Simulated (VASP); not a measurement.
# WSe2 (n.a) in VASP: single point with PBEsol

Aim: the single point of WSe2 (n.a) with PBEsol.

Program: VASP 6.6.1. These are calculated values, not measurements. Logs are shortened: lines on timing, memory, paths and dates and some standing lists are left out, and cuts for length are marked.

### Step 1. The cell of the first run

The cell holds a slab with vacuum, 3 atoms: a = 3.256 Å, b = 3.256 Å, c = 26.540 Å, α = 90.00°, β = 90.00°, γ = 120.00°.

### Step 2. Single point, PBEsol

INCAR

```
SYSTEM = WSe2
PREC = Accurate
ENCUT = 400
EDIFF = 1E-6
ISMEAR = 0
SIGMA = 0.04
LREAL = .FALSE.
LASPH = .TRUE.
NELM = 120
ALGO = Normal
ISIF = 2
LWAVE = .FALSE.
LCHARG = .TRUE.
LDIPOL = .TRUE.
IDIPOL = 3
DIPOL = 0.5 0.5 0.353
GGA = PS
LELF = .TRUE.
LVHAR = .TRUE.
LVACPOTAV = .TRUE.
NBANDS = 20
GGA_COMPAT = .FALSE.
NELMDL = -8
```

KPOINTS

```
regular mesh
0
G
  12 12 1
  0 0 0
```

POSCAR

```
WSe2
1.0
    3.2563036035      0.0000000000      0.0000000000
   -1.6281518017      2.8200416430      0.0000000000
    0.0000000000      0.0000000000     26.5400000000
Se W
2 1
Direct
    0.6666666667      0.3333333333      0.2902703858
    0.6666666667      0.3333333333      0.4167243132
    0.3333333333      0.6666666667      0.3535020482
```

Potentials or basis: VASP PAW PBE potentials, release 64 (Se, W_sv).

Started as:

```bash
> cat potpaw_PBE.64/Se/POTCAR potpaw_PBE.64/W_sv/POTCAR > POTCAR
> mpirun -np 1 vasp_std > vasp.out
```

OUTCAR:

```text
SYSTEM = WSe2
   PREC = Accurate
   ENCUT = 400
   EDIFF = 1E-6
   ISMEAR = 0
   LREAL = .FALSE.
   LASPH = .TRUE.
   NELM = 120
   ISIF = 2
   GGA = PS
   NELMDL = -8

 ion  position               nearest neighbor table
   1  0.667  0.333  0.290-   3 2.52   3 2.52   3 2.52
   2  0.667  0.333  0.417-   3 2.52   3 2.52   3 2.52
   3  0.333  0.667  0.354-   2 2.52   2 2.52   2 2.52   1 2.52   1 2.52   1 2.52

  LATTYP: Found a hexagonal cell.
 ALAT       =     3.2563036035
 C/A-ratio  =     8.1503456777

  Lattice vectors:

 A1 = (   3.2563036035,   0.0000000000,   0.0000000000)
 A2 = (  -1.6281518017,   2.8200416430,   0.0000000000)
 A3 = (   0.0000000000,   0.0000000000,  26.5400000000)

Analysis of symmetry for initial positions (statically):
=====================================================================
 Subroutine PRICEL returns:
 Original cell was already a primitive cell.

 Routine SETGRP: Setting up the symmetry group for a
 hexagonal supercell.

 Subroutine GETGRP returns: Found 12 space group operations
 (whereof  6 operations were pure point group operations)
 out of a pool of 24 trial point group operations.

The static configuration has the point symmetry C_3v.
 The point group associated with its full space group is D_3h.

Analysis of symmetry for dynamics (positions and initial velocities):
=====================================================================
 Subroutine PRICEL returns:
 Original cell was already a primitive cell.

 Routine SETGRP: Setting up the symmetry group for a
 hexagonal supercell.

 Subroutine GETGRP returns: Found 12 space group operations
 (whereof  6 operations were pure point group operations)
 out of a pool of 24 trial point group operations.

The dynamic configuration has the point symmetry C_3v.
 The point group associated with its full space group is D_3h.

 Subroutine INISYM returns: Found 12 space group operations
 (whereof  6 operations are pure point group operations),
 and found     1 'primitive' translations

----------------------------------------------------------------------------------------

                                     Primitive cell

  volume of cell :     243.7145

  direct lattice vectors                    reciprocal lattice vectors
     3.256303604  0.000000000  0.000000000     0.307096672  0.177302346  0.000000000
    -1.628151802  2.820041643  0.000000000     0.000000000  0.354604693  0.000000000
     0.000000000  0.000000000 26.540000000     0.000000000  0.000000000  0.037678975

  length of vectors
     3.256303604  3.256303603 26.540000000     0.354604693  0.354604693  0.037678975

  position of ions in fractional coordinates (direct lattice)
     0.666666667  0.333333333  0.290270386
     0.666666667  0.333333333  0.416724313
     0.333333333  0.666666667  0.353502048

  ion indices of the primitive-cell ions
   primitive index   ion index
                 1           1
                 2           2
                 3           3

----------------------------------------------------------------------------------------

 KPOINTS: regular mesh

Automatic generation of k-mesh.
 Grid dimensions read from file:
 generate k-points for:   12   12    1

 Generating k-lattice:

  Cartesian coordinates                     Fractional coordinates (reciprocal lattice)
     0.025591389  0.014775196  0.000000000     0.083333333  0.000000000  0.000000000
     0.000000000  0.029550391  0.000000000     0.000000000  0.083333333  0.000000000
     0.000000000  0.000000000  0.037678975     0.000000000  0.000000000  1.000000000

  Length of vectors
     0.029550391  0.029550391  0.037678975

  Shift w.r.t. Gamma in fractional coordinates (k-lattice)
     0.000000000  0.000000000  0.000000000

 Subroutine IBZKPT returns following result:
 ===========================================

 Found     19 irreducible k-points:

 Following reciprocal coordinates:
            Coordinates               Weight
  0.000000  0.000000  0.000000      1.000000
  0.083333 -0.000000  0.000000      6.000000
  0.166667 -0.000000  0.000000      6.000000
  0.250000 -0.000000  0.000000      6.000000
  0.333333  0.000000  0.000000      6.000000
  0.416667 -0.000000  0.000000      6.000000
[... 11 lines left out ...]
  0.333333  0.250000  0.000000     12.000000
  0.333333  0.333333  0.000000      2.000000
   k-points           NKPTS =     19   k-points in BZ     NKDIM =     19   number of bands    NBANDS=     20
   number of dos      NEDOS =    301   number of ions     NIONS =      3
   total plane-waves  NPLWV = 103680
   dimension x,y,z NGX =    24 NGY =   24 NGZ =  180
   dimension x,y,z NGXF=    48 NGYF=   48 NGZF=  360
   ions per type =               2   1
   NGX,Y,Z   is equivalent  to a cutoff of  12.25, 12.25, 11.28 a.u.
   NGXF,Y,Z  is equivalent  to a cutoff of  24.51, 24.51, 22.55 a.u.
 SYSTEM =  WSe2
   PREC   = accura    normal or accurate (medium, high low for compatibility)
   ISTART =      0    job   : 0-new  1-cont  2-samecut
   ICHARG =      2    charge: 1-file 2-atom 10-const
   ISPIN  =      1    spin polarized calculation?
   LNONCOLLINEAR =      F non collinear calculations
   LSORBIT =      F    spin-orbit coupling
   LASPH  =      T    aspherical Exc in radial PAW
   ENCUT  =  400.0 eV  29.40 Ry    5.42 a.u.   5.31  5.31 43.28*2*pi/ulx,y,z
   NELM   =    120;   NELMIN=  2; NELMDL= -8     # of ELM steps
   EDIFF  = 0.1E-05   stopping-criterion for ELM
   LREAL  =      F    real-space projection
   EDIFFG = 0.1E-04   stopping-criterion for IOM
   NSW    =      0    number of steps for IOM
   IBRION =     -1    ionic relax: 0-MD 1-quasi-New 2-CG
   NFREE  =      0    steps in history (QN), initial steepest desc. (CG)
   ISIF   =      2    stress and relaxation
   ISYM   =      2    0-nonsym 1-usesym 2-fastsym
   POTIM  = 0.5000    time-step for ionic-motion
   TEBEG  =    0.0;   TEEND  =   0.0 temperature during run
   PSTRESS=    0.0 pullay stress
   NELECT =      26.0000    total number of electrons
   NUPDOWN=      -1.0000    fix difference up-down
   EMIN   =  10.00;   EMAX   =-10.00  energy-range for DOS
   EFERMI =   0.00;   METHOD = LEGACY
   ISMEAR =     0;   SIGMA  =   0.04  broadening in eV -4-tet -1-fermi 0-gaus
   EFERMI_NEDOS =   21; number of points for ismear=-14 and -15
   IALGO  =     38    algorithm
   IMIX   =      4    mixing-type and parameters
     AMIX     =   0.40;   BMIX     =  1.00
     AMIX_MAG =   1.60;   BMIX_MAG =  1.00
  volume/ion in A,a.u.               =      81.24       548.22
  Fermi-wavevector in a.u.,A,eV,Ry     =   0.776436  1.467251  8.202305  0.602852
  Thomas-Fermi vector in A             =   1.878913
   LORBIT       =      0    0 simple, 1 ext, 2 COOP (PROOUT), +10 PAW based schemes
   GGA     = PS    functional components
   LHFCALC =     F    Hartree Fock is set to
   AEXX    =    0.0000 exact exchange contribution
   IVDW    =     0    specifies the selected vdW correction
   LEPSILON=     F    determine dielectric tensor
   LRPA    =     F    only Hartree local field effects (RPA)
 non-spin polarized calculation
 Gauss-broadening in eV      SIGMA  =   0.04
  energy-cutoff  :      400.00
  volume of cell :      243.71
 maximum number of plane-waves:      4465
 NGX is ok and might be reduce to    24
   NGX = 11   NGY = 11   NGZ = 87

 dipolmoment           0.000000      0.000000     -0.000000 electrons x Angstroem

 number of electron      26.0000001 magnetization

 dipolmoment           0.000000      0.000000      0.001777 electrons x Angstroem

 Free energy of the ion-electron system (eV)
  ---------------------------------------------------
  ext. energy  EPLUGINS =         0.00000000
  ---------------------------------------------------
  free energy    TOTEN  =       -23.23189898 eV

  energy without entropy =      -23.23189898  energy(sigma->0) =      -23.23189898

 E-fermi :  -2.1982     XC(G=0):  -3.0698

 val. band max:       -2.3918238434   @ k =   0.3333   0.3333   0.0000
 cond. band min:      -0.7272209310   @ k =   0.1667   0.1667   0.0000
 fundamental gap:      1.6646029124
 Fermi energy:        -2.1981864937

 k-point     1 :       0.0000    0.0000    0.0000
  band No.  band energies     occupation
      1     -76.3224      2.00000
      2     -40.5978      2.00000
      3     -40.4322      2.00000
      4     -40.4322      2.00000
      5     -17.3354      2.00000
      6     -16.0400      2.00000
[... 12 lines left out ...]
     19       2.4269      0.00000
     20       2.7862      0.00000

 k-point     2 :       0.0833   -0.0000    0.0000
  band No.  band energies     occupation
      1     -76.3216      2.00000
      2     -40.5944      2.00000
      3     -40.4501      2.00000
      4     -40.4364      2.00000
      5     -17.2252      2.00000
      6     -15.9841      2.00000
[... 12 lines left out ...]
     19       2.5691      0.00000
     20       2.9721      0.00000

 k-point     3 :       0.1667   -0.0000    0.0000
  band No.  band energies     occupation
      1     -76.3194      2.00000
      2     -40.5850      2.00000
      3     -40.4986      2.00000
      4     -40.4478      2.00000
      5     -16.9089      2.00000
      6     -15.8243      2.00000
[... 12 lines left out ...]
     19       2.9700      0.00000
     20       3.3908      0.00000

 k-point     4 :       0.2500   -0.0000    0.0000
  band No.  band energies     occupation
      1     -76.3164      2.00000
      2     -40.5722      2.00000
      3     -40.5642      2.00000
      4     -40.4632      2.00000
      5     -16.4312      2.00000
      6     -15.5852      2.00000
[... 314 lines left out ...]
 k-point    18 :       0.3333    0.2500    0.0000
  band No.  band energies     occupation
      1     -76.3092      2.00000
      2     -40.6482      2.00000
      3     -40.5696      2.00000
      4     -40.5419      2.00000
      5     -14.9758      2.00000
      6     -14.8644      2.00000
[... 12 lines left out ...]
     19       4.7965      0.00000
     20       6.0830      0.00000

 k-point    19 :       0.3333    0.3333    0.0000
  band No.  band energies     occupation
      1     -76.3088      2.00000
      2     -40.6277      2.00000
      3     -40.6011      2.00000
      4     -40.5401      2.00000
      5     -14.8792      2.00000
      6     -14.8120      2.00000
[... 12 lines left out ...]
     19       4.1809      0.00000
     20       6.3210      0.00000

------------------------ aborting loop because EDIFF is reached ----------------------------------------

  FORCE on cell =-STRESS in cart. coord.  units (eV):
  Direction    XX          YY          ZZ          XY          YZ          ZX
  --------------------------------------------------------------------------------------
  -------------------------------------------------------------------------------------
  Total        0.5040576      0.5040576      0.1833486      0.0000000      0.0000000     -0.0000000
  in kB        3.3136715      3.3136715      1.2053327      0.0000000      0.0000000     -0.0000000
  external PRESSURE =       2.6108919 kB  Pullay stress =       0.0000000 kB

 VOLUME and BASIS-vectors are now :
 -----------------------------------------------------------------------------
  energy-cutoff  :      400.00
  volume of cell :      243.71
      direct lattice vectors                 reciprocal lattice vectors
     3.256303604  0.000000000  0.000000000     0.307096672  0.177302346  0.000000000
    -1.628151802  2.820041643  0.000000000     0.000000000  0.354604693  0.000000000
     0.000000000  0.000000000 26.540000000     0.000000000  0.000000000  0.037678975

 POSITION                                       TOTAL-FORCE (eV/Angst)
 -----------------------------------------------------------------------------------
      1.62815      0.94001      7.70378        -0.000000      0.000000     -0.062956
      1.62815      0.94001     11.05986        -0.000000      0.000000      0.062956
     -0.00000      1.88003      9.38194         0.000000     -0.000000      0.000000
 -----------------------------------------------------------------------------------
    total drift:                                0.000000     -0.000000      0.201130

  FREE ENERGIE OF THE ION-ELECTRON SYSTEM (eV)
  ---------------------------------------------------
  free  energy   TOTEN  =       -23.2318989815 eV

  energy  without entropy=      -23.2318989815  energy(sigma->0) =      -23.23189898

 vacuum level on the upper side and lower side of the slab         2.750         2.715
```

Run time: 2.1 min. Hardware: 1 thread of Intel Xeon Platinum 8375C at 2.90GHz (Ice Lake), shared host; peak memory 0.33 GiB.

Results:

```yaml
Free_energy: -23.2319 eV
Largest_force: 0.063 eV/Å
Band_gap_on_the_k_mesh: 1.66 eV, indirect (least direct gap 1.75 eV)
```

Forces on the atoms (eV/Å):
```
Se   0.000  0.000 -0.063
Se   0.000  0.000  0.063
W    0.000  0.000  0.000
```

Levels at points of the mesh, in eV from the valence-band top:
| k point | band 9 | band 10 | band 11 | band 12 | band 13 | band 14 | band 15 | band 16 | band 17 | band 18 |
| --- | --- | --- | --- | --- | --- | --- | --- | --- | --- | --- |
| (0.00, 0.00, 0.00) | -2.31 | -2.30 | -1.14 | -1.14 | -0.47 | 3.10 | 3.10 | 3.29 | 3.29 | 4.42 |
| (0.50, 0.00, 0.00) | -4.27 | -2.99 | -2.23 | -1.04 | -0.81 | 2.59 | 2.88 | 3.77 | 4.49 | 4.55 |

Caveat: the PAW data sets were made with another functional, which shifts forces and pressure a little; spin-orbit coupling is left out, which moves the levels of the heavy elements.
